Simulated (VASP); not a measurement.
**B5W2: single point with PBE**

B5W2:

```
CELL_PARAMETERS angstrom
0.00000 3.43302 3.43302
3.43302 0.00000 3.43302
3.43302 3.43302 0.00000
ATOMIC_POSITIONS crystal
B 0.50000 0.50000 0.50000
B 0.08574 0.08574 0.08574
B 0.08574 0.08574 0.74277
B 0.08574 0.74277 0.08574
B 0.74277 0.08574 0.08574
W 0.25000 0.25000 0.25000
W 0.75000 0.75000 0.75000
```

The cell was generated, and may not be a known phase.

```yaml
Program: VASP 6.6.1
Task: single point
Functional: PBE
Potentials_or_basis: VASP PAW PBE potentials, release 64 (B, W_sv)
Cutoff: 520 eV
k_mesh: 4 × 4 × 4
Occupations: gaussian, width 0.1 eV
Spin: no spin polarisation
Dipole_correction: no
Further_INCAR_settings: ALGO = Normal; EDIFF = 1e-06; NBANDS = 30
```

* Pressure: 0.2 GPa
* Largest force: 0.059 eV/Å
* Band gap on the k mesh: zero (an odd number of electrons rules out a gap without spin polarisation)

Forces in eV/Å, atoms in the order of the input:
```
B    0.000  0.000  0.000
B   -0.034 -0.034 -0.034
B    0.034  0.034 -0.034
B    0.034 -0.034  0.034
B   -0.034  0.034  0.034
W    0.000  0.000  0.000
W    0.000  0.000  0.000
```

Levels at points of the mesh, in eV from the Fermi level:
```csv
k point,band 19,band 20,band 21,band 22,band 23,band 24
"(0.00, 0.00, 0.00)",-2.21,-0.31,-0.31,-0.31,1.15,1.15
"(0.50, 0.00, 0.00)",-3.04,-1.42,-1.42,0.35,1.01,1.01
"(0.50, 0.50, 0.00)",-1.75,-1.75,-0.16,0.48,0.51,0.67
```

Run time: 15 s on 1 thread of Intel(R) Xeon(R) Platinum 8488C (Sapphire Rapids) (shared host), peak memory 0.2 GiB.

Caveat: the k points lie up to 0.40 Å⁻¹ apart, too coarse for converged energies and pressures of a metal; spin-orbit coupling is left out, which moves the levels of the heavy elements; an odd number of electrons without spin polarisation forces a metal; a magnetic or distorted state may lie lower.
